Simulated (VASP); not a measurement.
Write the native input for VASP 6.6.1 that does the following.

```yaml
Task: single point
Functional: PBE
Potentials_or_basis: VASP PAW PBE potentials, release 64 (Cs_sv, Pr_3), 4f in core
Cutoff: 500 eV
k_mesh: 4 × 4 × 4
Occupations: gaussian, width 0.2 eV
Spin: no spin polarisation
Dipole_correction: no
Mended: yes
Further_INCAR_settings: ALGO = Normal; EDIFF = 1e-06; NBANDS = 27
```

The structure of Cs3Pr lies in POSCAR:

```
Cs3Pr
1.0
    6.6213673590      0.0000000000      0.0000000000
    0.0000000000      6.6213673590      0.0000000000
    0.0000000000      0.0000000000      6.6213673590
Cs Pr
3 1
Direct
    0.0000000000      0.5000000000      0.5000000000
    0.5000000000      0.0000000000      0.5000000000
    0.5000000000      0.5000000000      0.0000000000
    0.0000000000      0.0000000000      0.0000000000
```

The cell was built from a structure type or drawn by symmetry, and may not be a known phase.

These files were run (other wordings do the same):

INCAR

```
PREC     = Accurate       # precision mode
ENCUT    = 500            # plane-wave cutoff, eV
EDIFF    = 1E-6           # SCF threshold, eV
ISMEAR   = 0              # smearing method
SIGMA    = 0.2            # smearing width, eV
LREAL    = F              # projectors in reciprocal space
LASPH    = T              # aspherical terms in the spheres
NELM     = 200            # most SCF steps
ALGO     = Normal         # electronic algorithm
ISIF     = 2              # what is computed and relaxed
LWAVE    = F              # write WAVECAR
LCHARG   = F              # write CHGCAR
GGA      = PE             # functional
NBANDS   = 27             # bands
GGA_COMPAT= F            
LMAXMIX  = 6              # l up to which the mixer works
```

KPOINTS

```
regular mesh
0
Gamma
  4 4 4
```

Potentials or basis: VASP PAW PBE potentials, release 64 (Cs_sv, Pr_3), 4f in core.

Launch:

```console
$ cat potpaw_PBE.64/Cs_sv/POTCAR potpaw_PBE.64/Pr_3/POTCAR > POTCAR
$ mpirun -np 1 vasp_std > vasp.out
```

Results of the run:

```
Pressure               : 0.3 GPa
Band gap on the k mesh : zero (bands 19 and 20 overlap by 0.50 eV)
```

Caveat: spin-orbit coupling is left out, which moves the levels of the heavy elements; the 4f electrons are frozen in the core, so they carry no moment and show no levels.

It took 54 s on 1 thread of Intel(R) Xeon(R) 6975P-C (Granite Rapids), with other jobs on the host, peak memory 0.34 GiB.
